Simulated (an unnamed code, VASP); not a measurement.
**Au: VASP beside the unnamed code**

```xyz
1
Lattice="0.0000 2.0238 2.0238 2.0238 0.0000 2.0238 2.0238 2.0238 0.0000" Properties=species:S:1:pos:R:3 pbc="T T T"
Au    0.0000    0.0000    0.0000
```

Alike in both runs: functional LDA; k mesh 14 × 14 × 14; occupations gaussian, width 0.1 eV; no spin polarisation.

The unnamed code relaxed the structure, and its values are those at the end. VASP's run is a single point on that final structure, the one shown.

```csv
,VASP,unnamed code
version,VASP 6.6.1,unnamed code
potentials or method,"VASP PAW LDA potentials, release 64 (Au), cutoff 520 eV","scalar-relativistic, plane waves, PAW"
valence electrons in the cell,11,19
```

The unnamed code gave:

```
gap on the k mesh at the Fermi level (eV) : none
pressure (GPa)                            : 0.0
```

**Question.** Estimate VASP's values.

**Answer.** gap on the k mesh at the Fermi level (eV): none; pressure (GPa): 0.5.

LDA's correlation is that of Perdew and Zunger in VASP and of Perdew and Wang (1992) in the unnamed code. A gap of «none» marks a metal or a gap that the smearing closes. VASP's potentials hold 11 valence electrons a cell and the unnamed code's 19, so a difference there can come from the potentials and not from the codes.

Neither program's run includes spin-orbit coupling.

Run times:

|  | VASP | unnamed code |
| --- | --- | --- |
| wall time | not given | 3.5 s |
| run on | 1 core | 4 threads |
| processor | AMD EPYC 7R13 (Zen 3) | Arm Neoverse V1 |
| launch command | `mpirun -np 1 vasp_std > vasp.out` | `dft run input.yaml --threads 4 --pin off --max-ram 10240MiB --backend cpu --events-out ev --progress --plain --runs-dir out` |

Each time is that of a single run on a host shared with other jobs, which can slow it. The unnamed code's time covers its whole relaxation, of 5 steps. The unnamed code was a development build. These times show the scale of the cost.
